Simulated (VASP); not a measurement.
CuF:

```
Cu F
1.0
     3.53582    0.00000    0.00000
    -1.76791    3.06211    0.00000
     0.00000    0.00000    5.51532
Cu F
2 2
Direct
  0.33333 0.66667 0.25000
  0.66667 0.33333 0.75000
  0.66667 0.33333 0.25000
  0.33333 0.66667 0.75000
```

```yaml
Program: VASP 6.6.1
Task: relaxation of cell and atoms
Functional: PBEsol
Potentials_or_basis: VASP PAW PBE potentials, release 64 (Cu, F)
Cutoff: 600 eV
k_mesh: 12 × 12 × 4
Occupations: fermi-dirac, width 0.02 eV
Spin: no spin polarisation
```

At the start: pressure -4.1 GPa; volume 14.93 Å³/atom.

Q: How do energy, volume and symmetry change on relaxing?

A: Over 16 steps the energy falls by 20.5 meV/atom and the volume is 13.39 Å³/atom (-10.3 %); space group P6_3/mmc (No. 194, to 0.1 Å) before and after.

Step by step:
```csv
step,energy change (eV),largest force (eV/Å),pressure (GPa),volume (Å³)
1,0.0000,0.0000,-4.08,59.71
2,-0.0517,0.0000,-0.61,56.49
3,-0.0520,0.0000,-0.21,56.24
4,-0.0581,0.0000,-0.22,55.87
5,-0.0729,0.0000,0.01,54.72
6,-0.0779,0.0000,1.26,52.39
7,-0.0808,0.0000,0.62,53.32
8,-0.0804,0.0000,-0.89,54.15
9,-0.0820,0.0000,-0.08,53.70
10,-0.0820,0.0000,-0.06,53.69
11,-0.0820,0.0000,-0.05,53.68
12,-0.0821,0.0000,-0.07,53.63
13,-0.0822,0.0000,0.15,53.48
14,-0.0822,0.0000,0.08,53.53
15,-0.0822,0.0000,-0.08,53.55
16,-0.0822,0.0000,-0.01,53.54
```

Final structure:
```xyz
4
Lattice="3.5013 0.0000 0.0000 -1.7506 3.0322 0.0000 0.0000 0.0000 5.0433" Properties=species:S:1:pos:R:3 pbc="T T T"
Cu    0.0000    2.0215    1.2608
Cu    1.7506    1.0107    3.7825
F     1.7506    1.0107    1.2608
F     0.0000    2.0215    3.7825
```

Caveat: the PAW data sets were made with another functional, which shifts forces and pressure a little.

The PBEsol cell relaxation behind this (4 atoms in its input) took 6.4 min of wall time on one MPI rank of Intel Xeon 6975P-C (Granite Rapids). Launch command: `mpirun -np 1 vasp_std > vasp.out`. The host was shared with other jobs, which can slow a run.
